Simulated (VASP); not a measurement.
# P (Fm-3m) in VASP: single point with PBE

Aim: the single point of P with PBE.

Program: VASP 6.6.1. These are calculated values, not measurements. Logs are shortened: lines on timing, memory, paths and dates and some standing lists are left out, and cuts for length are marked.

## 1. The cell of the first run

It takes space group Fm-3m (No. 225, cubic). Conventional cell: a = 3.417 Å, b = 3.417 Å, c = 3.417 Å, α = 90.00°, β = 90.00°, γ = 90.00°. Within 3.2 Å of P (site symmetry m-3m) lie 12 P at 2.42 Å.

This isn't the form of P at room conditions, which is orthorhombic.

## 2. Single point, PBE (9.98 Å³/atom)

File INCAR:

```
SYSTEM = P
ALGO = Normal
EDIFF = 1E-6
ENCUT = 500
GGA = PE
GGA_COMPAT = .False.
ISIF = 2
ISMEAR = -1
LASPH = .True.
LCHARG = .False.
LREAL = .False.
LWAVE = .False.
NBANDS = 8
NELM = 120
PREC = Accurate
SIGMA = 0.08
```

File KPOINTS:

```
k-points
0
Gamma
  19 19 19
  0 0 0
```

File POSCAR:

```
P
1.0
    0.0000000000      1.7086204760      1.7086204760
    1.7086204760      0.0000000000      1.7086204760
    1.7086204760      1.7086204760      0.0000000000
P
1
Direct
    0.0000000000      0.0000000000      0.0000000000
```

Potentials or basis: VASP PAW PBE potentials, release 64 (P).

Command:

```bash
$ cat potpaw_PBE.64/P/POTCAR > POTCAR
$ mpirun -np 1 vasp_std > vasp.out
```

OUTCAR:

```text
SYSTEM = P
   EDIFF = 1E-6
   ENCUT = 500
   GGA = PE
   ISIF = 2
   ISMEAR = -1
   LASPH = .True.
   LREAL = .False.
   NELM = 120
   PREC = Accurate

 ion  position               nearest neighbor table
   1  0.000  0.000  0.000-

  LATTYP: Found a face centered cubic cell.
 ALAT       =     3.4172409520

  Lattice vectors:

 A1 = (   0.0000000000,   1.7086204760,   1.7086204760)
 A2 = (   1.7086204760,   0.0000000000,   1.7086204760)
 A3 = (   1.7086204760,   1.7086204760,   0.0000000000)

Analysis of symmetry for initial positions (statically):
=====================================================================
 Subroutine PRICEL returns:
 Original cell was already a primitive cell.

 Routine SETGRP: Setting up the symmetry group for a
 face centered cubic supercell.

 Subroutine GETGRP returns: Found 48 space group operations
 (whereof 48 operations were pure point group operations)
 out of a pool of 48 trial point group operations.

The static configuration has the point symmetry O_h .

Analysis of symmetry for dynamics (positions and initial velocities):
=====================================================================
 Subroutine PRICEL returns:
 Original cell was already a primitive cell.

 Routine SETGRP: Setting up the symmetry group for a
 face centered cubic supercell.

 Subroutine GETGRP returns: Found 48 space group operations
 (whereof 48 operations were pure point group operations)
 out of a pool of 48 trial point group operations.

The dynamic configuration has the point symmetry O_h .

 Subroutine INISYM returns: Found 48 space group operations
 (whereof 48 operations are pure point group operations),
 and found     1 'primitive' translations

----------------------------------------------------------------------------------------

                                     Primitive cell

  volume of cell :       9.9762

  direct lattice vectors                    reciprocal lattice vectors
     0.000000000  1.708620476  1.708620476    -0.292633740  0.292633740  0.292633740
     1.708620476  0.000000000  1.708620476     0.292633740 -0.292633740  0.292633740
     1.708620476  1.708620476  0.000000000     0.292633740  0.292633740 -0.292633740

  length of vectors
     2.416354250  2.416354250  2.416354250     0.506856506  0.506856506  0.506856506

  position of ions in fractional coordinates (direct lattice)
     0.000000000  0.000000000  0.000000000

  ion indices of the primitive-cell ions
   primitive index   ion index
                 1           1

----------------------------------------------------------------------------------------

 KPOINTS: k-points

Automatic generation of k-mesh.
 Grid dimensions read from file:
 generate k-points for:   19   19   19

 Generating k-lattice:

  Cartesian coordinates                     Fractional coordinates (reciprocal lattice)
    -0.015401776  0.015401776  0.015401776     0.052631579  0.000000000  0.000000000
     0.015401776 -0.015401776  0.015401776     0.000000000  0.052631579  0.000000000
     0.015401776  0.015401776 -0.015401776     0.000000000  0.000000000  0.052631579

  Length of vectors
     0.026676658  0.026676658  0.026676658

  Shift w.r.t. Gamma in fractional coordinates (k-lattice)
     0.000000000  0.000000000  0.000000000

 Subroutine IBZKPT returns following result:
 ===========================================

 Found    220 irreducible k-points:

 Following reciprocal coordinates:
            Coordinates               Weight
  0.000000  0.000000  0.000000      1.000000
  0.052632  0.000000  0.000000      8.000000
  0.105263  0.000000  0.000000      8.000000
  0.157895  0.000000  0.000000      8.000000
  0.210526  0.000000  0.000000      8.000000
  0.263158  0.000000  0.000000      8.000000
[... 16 lines left out ...]
 -0.315789  0.052632  0.000000     24.000000
 -0.263158  0.052632  0.000000     24.000000
 [... further k-points ...]
   k-points           NKPTS =    220   k-points in BZ     NKDIM =    220   number of bands    NBANDS=      8
   number of dos      NEDOS =    301   number of ions     NIONS =      1
   total plane-waves  NPLWV =   5832
   dimension x,y,z NGX =    18 NGY =   18 NGZ =   18
   dimension x,y,z NGXF=    36 NGYF=   36 NGZF=   36
   ions per type =               1
   NGX,Y,Z   is equivalent  to a cutoff of  12.38, 12.38, 12.38 a.u.
   NGXF,Y,Z  is equivalent  to a cutoff of  24.77, 24.77, 24.77 a.u.
 SYSTEM =  P
   PREC   = accura    normal or accurate (medium, high low for compatibility)
   ISTART =      0    job   : 0-new  1-cont  2-samecut
   ICHARG =      2    charge: 1-file 2-atom 10-const
   ISPIN  =      1    spin polarized calculation?
   LNONCOLLINEAR =      F non collinear calculations
   LSORBIT =      F    spin-orbit coupling
   LASPH  =      T    aspherical Exc in radial PAW
   ENCUT  =  500.0 eV  36.75 Ry    6.06 a.u.   4.41  4.41  4.41*2*pi/ulx,y,z
   NELM   =    120;   NELMIN=  2; NELMDL= -5     # of ELM steps
   EDIFF  = 0.1E-05   stopping-criterion for ELM
   LREAL  =      F    real-space projection
   EDIFFG = 0.1E-04   stopping-criterion for IOM
   NSW    =      0    number of steps for IOM
   IBRION =     -1    ionic relax: 0-MD 1-quasi-New 2-CG
   NFREE  =      0    steps in history (QN), initial steepest desc. (CG)
   ISIF   =      2    stress and relaxation
   ISYM   =      2    0-nonsym 1-usesym 2-fastsym
   POTIM  = 0.5000    time-step for ionic-motion
   TEBEG  =    0.0;   TEEND  =   0.0 temperature during run
   PSTRESS=    0.0 pullay stress
   NELECT =       5.0000    total number of electrons
   NUPDOWN=      -1.0000    fix difference up-down
   EMIN   =  10.00;   EMAX   =-10.00  energy-range for DOS
   EFERMI =   0.00;   METHOD = LEGACY
   ISMEAR =    -1;   SIGMA  =   0.08  broadening in eV -4-tet -1-fermi 0-gaus
   EFERMI_NEDOS =   21; number of points for ismear=-14 and -15
   IALGO  =     38    algorithm
   IMIX   =      4    mixing-type and parameters
     AMIX     =   0.40;   BMIX     =  1.00
     AMIX_MAG =   1.60;   BMIX_MAG =  1.00
  volume/ion in A,a.u.               =       9.98        67.32
  Fermi-wavevector in a.u.,A,eV,Ry     =   1.300397  2.457394 23.007885  1.691032
  Thomas-Fermi vector in A             =   2.431598
   LORBIT       =      0    0 simple, 1 ext, 2 COOP (PROOUT), +10 PAW based schemes
   GGA     = PE    functional components
   LHFCALC =     F    Hartree Fock is set to
   AEXX    =    0.0000 exact exchange contribution
   IVDW    =     0    specifies the selected vdW correction
   LEPSILON=     F    determine dielectric tensor
   LRPA    =     F    only Hartree local field effects (RPA)
 non-spin polarized calculation
  energy-cutoff  :      500.00
  volume of cell :        9.98
 maximum number of plane-waves:       269
 NGX is ok and might be reduce to    18

 number of electron       5.0000000 magnetization

 Free energy of the ion-electron system (eV)
  ---------------------------------------------------
  ext. energy  EPLUGINS =         0.00000000
  ---------------------------------------------------
  free energy    TOTEN  =        -3.77331655 eV

  energy without entropy =       -3.76421061  energy(sigma->0) =       -3.76876358

 E-fermi :  16.1269     XC(G=0): -13.1995

 val. band max:       16.1194961721   @ k =  -0.2105   0.0526   0.0000
 cond. band min:      16.1671888101   @ k =   0.3684   0.2632   0.1053
 fundamental gap:      0.0476926380
 Fermi energy:        16.1268680232

 k-point     1 :       0.0000    0.0000    0.0000
  band No.  band energies     occupation
      1      -4.8640      2.00000
      2      27.0691      0.00000
      3      27.0691      0.00000
      4      27.0691      0.00000
      5      28.3177      0.00000
      6      28.3177      0.00000
      7      28.3177      0.00000
      8      35.6883      0.00000

 k-point     2 :       0.0526    0.0000    0.0000
  band No.  band energies     occupation
      1      -4.7622      2.00000
      2      25.2106      0.00000
      3      26.5153      0.00000
      4      26.5153      0.00000
      5      28.9961      0.00000
      6      28.9961      0.00000
      7      29.3623      0.00000
      8      36.4311      0.00000

 k-point     3 :       0.1053    0.0000    0.0000
  band No.  band energies     occupation
      1      -4.4569      2.00000
      2      22.5111      0.00000
      3      25.7351      0.00000
      4      25.7351      0.00000
      5      29.9777      0.00000
      6      30.0910      0.00000
      7      30.0910      0.00000
      8      35.4440      0.00000

 k-point     4 :       0.1579    0.0000    0.0000
  band No.  band energies     occupation
      1      -3.9490      2.00000
      2      19.7076      0.00000
      3      25.0648      0.00000
      4      25.0648      0.00000
      5      30.1243      0.00000
      6      30.9469      0.00000
      7      30.9469      0.00000
      8      34.6963      0.00000

 k-point     5 :       0.2105    0.0000    0.0000
  band No.  band energies     occupation
      1      -3.2399      2.00000
      2      16.9450      0.00007
      3      24.5416      0.00000
      4      24.5416      0.00000
      5      30.1072      0.00000
      6      30.8192      0.00000
      7      30.8192      0.00000
      8      35.1223      0.00000
[... 177 lines left out ...]
 k-point    22 :      -0.3684    0.0526    0.0000
  band No.  band energies     occupation
      1       0.6346      2.00000
      2       8.7157      2.00000
      3      22.1874      0.00000
      4      24.2505      0.00000
      5      27.5864      0.00000
      6      28.1921      0.00000
      7      30.7599      0.00000
      8      35.7398      0.00000

 k-point    23 :      -0.3158    0.0526    0.0000
  band No.  band energies     occupation
      1      -0.7261      2.00000
      2      11.0324      2.00000
      3      22.1452      0.00000
      4      24.6823      0.00000
      5      28.0458      0.00000
      6      29.1274      0.00000
      7      30.6549      0.00000
      8      36.5660      0.00000

 k-point    24 :      -0.2632    0.0526    0.0000
  band No.  band energies     occupation
      1      -1.8955      2.00000
      2      13.5062      2.00000
      3      22.2625      0.00000
      4      25.1064      0.00000
      5      28.7921      0.00000
      6      30.1842      0.00000
      7      30.6051      0.00000
      8      35.8003      0.00000

 [... further k-points ...]

------------------------ aborting loop because EDIFF is reached ----------------------------------------

  FORCE on cell =-STRESS in cart. coord.  units (eV):
  Direction    XX          YY          ZZ          XY          YZ          ZX
  --------------------------------------------------------------------------------------
  -------------------------------------------------------------------------------------
  Total        4.4190069      4.4190069      4.4190069     -0.0000000     -0.0000000      0.0000000
  in kB      709.6896086    709.6896086    709.6896086     -0.0000000     -0.0000000      0.0000000
  external PRESSURE =     709.6896086 kB  Pullay stress =       0.0000000 kB

 VOLUME and BASIS-vectors are now :
 -----------------------------------------------------------------------------
  energy-cutoff  :      500.00
  volume of cell :        9.98
      direct lattice vectors                 reciprocal lattice vectors
     0.000000000  1.708620476  1.708620476    -0.292633740  0.292633740  0.292633740
     1.708620476  0.000000000  1.708620476     0.292633740 -0.292633740  0.292633740
     1.708620476  1.708620476  0.000000000     0.292633740  0.292633740 -0.292633740

 POSITION                                       TOTAL-FORCE (eV/Angst)
 -----------------------------------------------------------------------------------
      0.00000      0.00000      0.00000        -0.000000      0.000000      0.000000
 -----------------------------------------------------------------------------------
    total drift:                               -0.000000     -0.000000     -0.000000

  FREE ENERGIE OF THE ION-ELECTRON SYSTEM (eV)
  ---------------------------------------------------
  free  energy   TOTEN  =        -3.7733165504 eV

  energy  without entropy=       -3.7642106072  energy(sigma->0) =       -3.76876358
```

Wall time 9.3 s (1 thread of AMD EPYC 7R13 (Zen 3), shared host); peak memory 0.09 GiB.

Results:

| Property | Result |
| --- | --- |
| Free energy | -3.7733 eV |
| Pressure | 71.0 GPa |
| Band gap on the k mesh | zero (an odd number of electrons rules out a gap without spin polarisation) |

Caveat: the cell stands under pressure; an odd number of electrons without spin polarisation forces a metal; a magnetic or distorted state may lie lower.

The gap in the log of VASP goes by the Fermi energy; the results here count the filled bands.